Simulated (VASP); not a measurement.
# Te2Mo in VASP: further runs

Runs on Te2Mo. Level: PBE+D3(BJ). Tasks: single point.

Everything below comes from runs of VASP 6.6.1. Logs are shortened: lines on timing, memory, paths and dates and some standing lists are left out, and cuts for length are marked.

## (1) The cell of the first run

The cell holds a slab with vacuum, 3 atoms: a = 3.575 Å, b = 3.575 Å, c = 32.000 Å, α = 90.00°, β = 90.00°, γ = 120.00°.

## (2) Single point, PBE+D3(BJ)

File INCAR:

```
SYSTEM = Te2Mo
ALGO = Normal
DIPOL = 0.5 0.5 0.500
EDIFF = 1E-6
ENCUT = 400
GGA = PE
GGA_COMPAT = .False.
IDIPOL = 3
ISIF = 2
ISMEAR = 0
IVDW = 12
LASPH = .True.
LCHARG = .False.
LDIPOL = .True.
LREAL = .False.
LWAVE = .False.
NBANDS = 20
NELM = 120
NELMDL = -8
PREC = Accurate
SIGMA = 0.02
```

File KPOINTS:

```
k-points
0
Gamma
  9 9 1
  0 0 0
```

File POSCAR:

```
Te2Mo
1.0
    3.5750000000      0.0000000000      0.0000000000
   -1.7875000000      3.0960408185      0.0000000000
    0.0000000000      0.0000000000     32.0000000000
Mo Te
1 2
Direct
    0.0000000000      0.0000000000      0.5000000000
    0.3333333333      0.6666666667      0.5567656250
    0.3333333333      0.6666666667      0.4432343750
```

Potentials or basis: VASP PAW PBE potentials, release 64 (Mo_sv, Te).

Launch:

```
cat potpaw_PBE.64/Mo_sv/POTCAR potpaw_PBE.64/Te/POTCAR > POTCAR
mpirun -np 1 vasp_std > vasp.out
```

OUTCAR:

```text
SYSTEM = Te2Mo
   EDIFF = 1E-6
   ENCUT = 400
   GGA = PE
   ISIF = 2
   ISMEAR = 0
   IVDW = 12
   LASPH = .True.
   LREAL = .False.
   NELM = 120
   NELMDL = -8
   PREC = Accurate
 IVDW          = 12

 ion  position               nearest neighbor table
   1  0.000  0.000  0.500-   2 2.75   3 2.75   2 2.75   3 2.75   2 2.75   3 2.75
   2  0.333  0.667  0.557-   1 2.75   1 2.75   1 2.75   3 3.63
   3  0.333  0.667  0.443-   1 2.75   1 2.75   1 2.75   2 3.63

  LATTYP: Found a hexagonal cell.
 ALAT       =     3.5750000000
 C/A-ratio  =     8.9510489510

  Lattice vectors:

 A1 = (   3.5750000000,   0.0000000000,   0.0000000000)
 A2 = (  -1.7875000000,   3.0960408185,   0.0000000000)
 A3 = (   0.0000000000,   0.0000000000,  32.0000000000)

Analysis of symmetry for initial positions (statically):
=====================================================================
 Subroutine PRICEL returns:
 Original cell was already a primitive cell.

 Routine SETGRP: Setting up the symmetry group for a
 hexagonal supercell.

 Subroutine GETGRP returns: Found 12 space group operations
 (whereof 12 operations were pure point group operations)
 out of a pool of 24 trial point group operations.

The static configuration has the point symmetry D_3h.

Analysis of symmetry for dynamics (positions and initial velocities):
=====================================================================
 Subroutine PRICEL returns:
 Original cell was already a primitive cell.

 Routine SETGRP: Setting up the symmetry group for a
 hexagonal supercell.

 Subroutine GETGRP returns: Found 12 space group operations
 (whereof 12 operations were pure point group operations)
 out of a pool of 24 trial point group operations.

The dynamic configuration has the point symmetry D_3h.

 Subroutine INISYM returns: Found 12 space group operations
 (whereof 12 operations are pure point group operations),
 and found     1 'primitive' translations

----------------------------------------------------------------------------------------

                                     Primitive cell

  volume of cell :     354.1871

  direct lattice vectors                    reciprocal lattice vectors
     3.575000000  0.000000000  0.000000000     0.279720280  0.161496579  0.000000000
    -1.787500000  3.096040819  0.000000000     0.000000000  0.322993158  0.000000000
     0.000000000  0.000000000 32.000000000     0.000000000  0.000000000  0.031250000

  length of vectors
     3.575000000  3.575000000 32.000000000     0.322993158  0.322993158  0.031250000

  position of ions in fractional coordinates (direct lattice)
     0.000000000  0.000000000  0.500000000
     0.333333333  0.666666667  0.556765625
     0.333333333  0.666666667  0.443234375

  ion indices of the primitive-cell ions
   primitive index   ion index
                 1           1
                 2           2
                 3           3

----------------------------------------------------------------------------------------

 KPOINTS: k-points

Automatic generation of k-mesh.
 Grid dimensions read from file:
 generate k-points for:    9    9    1

 Generating k-lattice:

  Cartesian coordinates                     Fractional coordinates (reciprocal lattice)
     0.031080031  0.017944064  0.000000000     0.111111111  0.000000000  0.000000000
     0.000000000  0.035888129  0.000000000     0.000000000  0.111111111  0.000000000
     0.000000000  0.000000000  0.031250000     0.000000000  0.000000000  1.000000000

  Length of vectors
     0.035888129  0.035888129  0.031250000

  Shift w.r.t. Gamma in fractional coordinates (k-lattice)
     0.000000000  0.000000000  0.000000000

 Subroutine IBZKPT returns following result:
 ===========================================

 Found     12 irreducible k-points:

 Following reciprocal coordinates:
            Coordinates               Weight
  0.000000  0.000000  0.000000      1.000000
  0.111111  0.000000  0.000000      6.000000
  0.222222  0.000000  0.000000      6.000000
  0.333333  0.000000  0.000000      6.000000
  0.444444  0.000000  0.000000      6.000000
  0.111111  0.111111  0.000000      6.000000
  0.222222  0.111111  0.000000     12.000000
  0.333333  0.111111  0.000000     12.000000
  0.444444  0.111111  0.000000      6.000000
  0.222222  0.222222  0.000000      6.000000
  0.333333  0.222222  0.000000     12.000000
  0.333333  0.333333  0.000000      2.000000
   k-points           NKPTS =     12   k-points in BZ     NKDIM =     12   number of bands    NBANDS=     20
   number of dos      NEDOS =    301   number of ions     NIONS =      3
   total plane-waves  NPLWV = 120960
   dimension x,y,z NGX =    24 NGY =   24 NGZ =  210
   dimension x,y,z NGXF=    48 NGYF=   48 NGZF=  420
   ions per type =               1   2
   NGX,Y,Z   is equivalent  to a cutoff of  11.16, 11.16, 10.91 a.u.
   NGXF,Y,Z  is equivalent  to a cutoff of  22.32, 22.32, 21.82 a.u.
 SYSTEM =  Te2Mo
   PREC   = accura    normal or accurate (medium, high low for compatibility)
   ISTART =      0    job   : 0-new  1-cont  2-samecut
   ICHARG =      2    charge: 1-file 2-atom 10-const
   ISPIN  =      1    spin polarized calculation?
   LNONCOLLINEAR =      F non collinear calculations
   LSORBIT =      F    spin-orbit coupling
   LASPH  =      T    aspherical Exc in radial PAW
   ENCUT  =  400.0 eV  29.40 Ry    5.42 a.u.   5.83  5.83 52.18*2*pi/ulx,y,z
   NELM   =    120;   NELMIN=  2; NELMDL= -8     # of ELM steps
   EDIFF  = 0.1E-05   stopping-criterion for ELM
   LREAL  =      F    real-space projection
   EDIFFG = 0.1E-04   stopping-criterion for IOM
   NSW    =      0    number of steps for IOM
   IBRION =     -1    ionic relax: 0-MD 1-quasi-New 2-CG
   NFREE  =      0    steps in history (QN), initial steepest desc. (CG)
   ISIF   =      2    stress and relaxation
   ISYM   =      2    0-nonsym 1-usesym 2-fastsym
   POTIM  = 0.5000    time-step for ionic-motion
   TEBEG  =    0.0;   TEEND  =   0.0 temperature during run
   PSTRESS=    0.0 pullay stress
   NELECT =      26.0000    total number of electrons
   NUPDOWN=      -1.0000    fix difference up-down
   EMIN   =  10.00;   EMAX   =-10.00  energy-range for DOS
   EFERMI =   0.00;   METHOD = LEGACY
   ISMEAR =     0;   SIGMA  =   0.02  broadening in eV -4-tet -1-fermi 0-gaus
   EFERMI_NEDOS =   21; number of points for ismear=-14 and -15
   IALGO  =     38    algorithm
   IMIX   =      4    mixing-type and parameters
     AMIX     =   0.40;   BMIX     =  1.00
     AMIX_MAG =   1.60;   BMIX_MAG =  1.00
  volume/ion in A,a.u.               =     118.06       796.72
  Fermi-wavevector in a.u.,A,eV,Ry     =   0.685470  1.295350  6.392955  0.469869
  Thomas-Fermi vector in A             =   1.765420
   LORBIT       =      0    0 simple, 1 ext, 2 COOP (PROOUT), +10 PAW based schemes
   GGA     = PE    functional components
   LHFCALC =     F    Hartree Fock is set to
   AEXX    =    0.0000 exact exchange contribution
   IVDW    =    12    specifies the selected vdW correction
   LEPSILON=     F    determine dielectric tensor
   LRPA    =     F    only Hartree local field effects (RPA)
 non-spin polarized calculation
 Gauss-broadening in eV      SIGMA  =   0.02
  energy-cutoff  :      400.00
  volume of cell :      354.19
 maximum number of plane-waves:      6462
 NGX is ok and might be reduce to    24
   NGX = 11   NGY = 11   NGZ =105

 dipolmoment           0.000000      0.000000      0.000000 electrons x Angstroem

 number of electron      25.9999998 magnetization

 dipolmoment           0.000000      0.000000     -0.000000 electrons x Angstroem

 Free energy of the ion-electron system (eV)
  ---------------------------------------------------
  ext. energy  EPLUGINS =         0.00000000
  ---------------------------------------------------
  free energy    TOTEN  =       -18.01740596 eV

  energy without entropy =      -18.01740596  energy(sigma->0) =      -18.01740596

 E-fermi :  -1.8840     XC(G=0):  -2.6261

 val. band max:       -2.1516280642   @ k =   0.3333   0.3333   0.0000
 cond. band min:      -1.1034219356   @ k =   0.3333   0.3333   0.0000
 fundamental gap:      1.0482061286
 Fermi energy:        -1.8839871517

 k-point     1 :       0.0000    0.0000    0.0000
  band No.  band energies     occupation
      1     -62.8670      2.00000
      2     -37.0033      2.00000
      3     -36.9101      2.00000
      4     -36.9101      2.00000
      5     -14.6019      2.00000
      6     -13.6928      2.00000
[... 12 lines left out ...]
     19       2.3116      0.00000
     20       2.7646      0.00000

 k-point     2 :       0.1111    0.0000    0.0000
  band No.  band energies     occupation
      1     -62.8662      2.00000
      2     -37.0006      2.00000
      3     -36.9226      2.00000
      4     -36.9130      2.00000
      5     -14.4408      2.00000
      6     -13.5803      2.00000
[... 12 lines left out ...]
     19       2.5129      0.00000
     20       2.9647      0.00000

 k-point     3 :       0.2222    0.0000    0.0000
  band No.  band energies     occupation
      1     -62.8639      2.00000
      2     -36.9937      2.00000
      3     -36.9543      2.00000
      4     -36.9205      2.00000
      5     -13.9875      2.00000
      6     -13.2654      2.00000
[... 12 lines left out ...]
     19       3.0827      0.00000
     20       3.5374      0.00000

 k-point     4 :       0.3333    0.0000    0.0000
  band No.  band energies     occupation
      1     -62.8613      2.00000
      2     -36.9902      2.00000
      3     -36.9859      2.00000
      4     -36.9290      2.00000
      5     -13.3541      2.00000
      6     -12.8345      2.00000
[... 153 lines left out ...]
 k-point    11 :       0.3333    0.2222    0.0000
  band No.  band energies     occupation
      1     -62.8589      2.00000
      2     -37.0008      2.00000
      3     -36.9785      2.00000
      4     -36.9597      2.00000
      5     -12.6052      2.00000
      6     -12.3285      2.00000
[... 12 lines left out ...]
     19       4.0777      0.00000
     20       4.7923      0.00000

 k-point    12 :       0.3333    0.3333    0.0000
  band No.  band energies     occupation
      1     -62.8585      2.00000
      2     -36.9910      2.00000
      3     -36.9773      2.00000
      4     -36.9772      2.00000
      5     -12.4511      2.00000
      6     -12.2210      2.00000
[... 12 lines left out ...]
     19       2.9364      0.00000
     20       5.1248      0.00000

------------------------ aborting loop because EDIFF is reached ----------------------------------------

 vacuum level on the upper side and lower side of the slab       (xc-potential included)        -0.009        -0.009

 Edisp (eV)   -1.15424

 E8    (eV) :    -0.5623

  FORCE on cell =-STRESS in cart. coord.  units (eV):
  Direction    XX          YY          ZZ          XY          YZ          ZX
  --------------------------------------------------------------------------------------
  -------------------------------------------------------------------------------------
  Total      -1.92465    -1.92465    -1.29569     0.00000     0.00000     0.00000
  in kB      -8.70623    -8.70623    -5.86112     0.00000     0.00000     0.00000
  external pressure =       -7.76 kB  Pullay stress =        0.00 kB

 VOLUME and BASIS-vectors are now :
 -----------------------------------------------------------------------------
  energy-cutoff  :      400.00
  volume of cell :      354.19
      direct lattice vectors                 reciprocal lattice vectors
     3.575000000  0.000000000  0.000000000     0.279720280  0.161496579  0.000000000
    -1.787500000  3.096040819  0.000000000     0.000000000  0.322993158  0.000000000
     0.000000000  0.000000000 32.000000000     0.000000000  0.000000000  0.031250000

 POSITION                                       TOTAL-FORCE (eV/Angst)
 -----------------------------------------------------------------------------------
      0.00000      0.00000     16.00000         0.000000      0.000000      0.000000
     -0.00000      2.06403     17.81650        -0.000000      0.000000     -0.325638
     -0.00000      2.06403     14.18350         0.000000      0.000000      0.325638
 -----------------------------------------------------------------------------------
    total drift:                                0.000000     -0.000000     -0.000000

  FREE ENERGIE OF THE ION-ELECTRON SYSTEM (eV)
  ---------------------------------------------------
  free  energy   TOTEN  =       -19.1716418663 eV

  energy  without entropy=      -19.1716418663  energy(sigma->0) =      -19.17164187

 vacuum level on the upper side and lower side of the slab         2.716         2.716
```

It took 3.2 min on 1 thread of Intel Xeon 8259CL, shared host; peak memory 0.35 GiB.

Results:

- Free energy: -19.1716 eV
- Largest force: 0.326 eV/Å
- Band gap on the k mesh: 1.05 eV
- Dispersion energy per atom: -0.385 eV

Forces in eV/Å, atoms in the order of the input:
```
Mo   0.000  0.000  0.000
Te   0.000  0.000 -0.326
Te   0.000  0.000  0.326
```

Levels at points of the mesh, in eV from the valence-band top:
| k point | band 9 | band 10 | band 11 | band 12 | band 13 | band 14 | band 15 | band 16 | band 17 | band 18 |
| --- | --- | --- | --- | --- | --- | --- | --- | --- | --- | --- |
| (0.00, 0.00, 0.00) | -1.62 | -1.62 | -0.87 | -0.87 | -0.43 | 2.97 | 2.97 | 3.23 | 3.23 | 4.17 |

Caveat: spin-orbit coupling is left out, which moves the levels of the heavy elements.

## (3) Single point, PBE+D3(BJ)

File INCAR:

```
SYSTEM = Te2Mo
  ALGO = Normal
  DIPOL = 0.5 0.5 0.500
  EDIFF = 1E-6
  ENCUT = 400
  GGA = PE
  GGA_COMPAT = .False.
  IDIPOL = 3
  ISIF = 2
  ISMEAR = 0
  IVDW = 12
  LASPH = .True.
  LCHARG = .True.
  LDIPOL = .True.
  LELF = .True.
  LREAL = .False.
  LVACPOTAV = .True.
  LVHAR = .True.
  LWAVE = .False.
  NBANDS = 20
  NELM = 120
  NELMDL = -8
  PREC = Accurate
  SIGMA = 0.02
```

KPOINTS is that of step 2.

File POSCAR:

```
Te2Mo
1.0
    3.5750000000      0.0000000000      0.0000000000
   -1.7875000000      3.0960408185      0.0000000000
    0.0000000000      0.0000000000     32.0000000000
Mo Te
1 2
Direct
    0.0000000000      0.0000000000      0.5000000000
    0.3333333333      0.6666666667      0.5597187500
    0.3333333333      0.6666666667      0.4402812500
```

Potentials or basis: VASP PAW PBE potentials, release 64 (Mo_sv, Te).

Launch:

```
cat potpaw_PBE.64/Mo_sv/POTCAR potpaw_PBE.64/Te/POTCAR > POTCAR
mpirun -np 1 vasp_std > vasp.out
```

It took 3 min on 1 thread of Intel Xeon 8259CL, shared host; peak memory 0.35 GiB.

It converged, with:

* Free energy: -19.0056 eV
* Largest force: 1.381 eV/Å
* Band gap on the k mesh: 1.07 eV (least direct gap 1.12 eV)
* Dispersion energy per atom: -0.376 eV
* Ionisation potential of the upper face: 4.72 eV

Forces in eV/Å, atoms in the order of the input:
```
Mo   0.000  0.000  0.000
Te   0.000  0.000 -1.381
Te   0.000  0.000  1.381
```

Levels at points of the mesh, in eV from the valence-band top:
```
           k point  band 10  band 11  band 12  band 13  band 14  band 15  band 16  band 17
(0.00, 0.00, 0.00)    -1.35    -0.70    -0.70    -0.65     2.83     2.83     2.99     2.99
```

Caveat: spin-orbit coupling is left out, which moves the levels of the heavy elements.
